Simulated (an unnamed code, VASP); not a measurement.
ZrB: VASP beside the unnamed code

```
Zr B
1.0
     0.00000    2.40199    2.40199
     2.40199    0.00000    2.40199
     2.40199    2.40199    0.00000
Zr B
1 1
Direct
  0.00000 0.00000 0.00000
  0.50000 0.50000 0.50000
```

Alike in both runs: task single point; functional PBE; k mesh 14 × 14 × 14; occupations gaussian, width 0.1 eV; no spin polarisation.

```csv
,VASP,unnamed code
version,VASP 6.6.1,unnamed code
potentials or method,"VASP PAW PBE potentials, release 64 (Zr_sv, B), cutoff 520 eV","scalar-relativistic, plane waves, PAW"
valence electrons in the cell,15,15
```

The unnamed code gave:

| Property | Result |
| --- | --- |
| gap on the k mesh at the Fermi level (eV) | none |
| pressure (GPa) | 11.2 |

Task: Estimate VASP's values.

Result: gap on the k mesh at the Fermi level (eV): none; pressure (GPa): 11.3.

A gap of «none» marks a metal or a gap that the smearing closes. The functional is the same, so the differences come from potentials, cutoffs and numerics.

Run times:

- unnamed code: 1.5 s of wall time on 1 thread of an AMD EPYC 7R43 (Zen 3), started by `dft run input.yaml --threads 1 --pin off --max-ram 2560MiB --backend cpu --events-out ev --progress --plain --runs-dir out`.

Each run was timed once on a shared host, so it is rough. A time includes anything else that the run computed. The unnamed code was a development build.
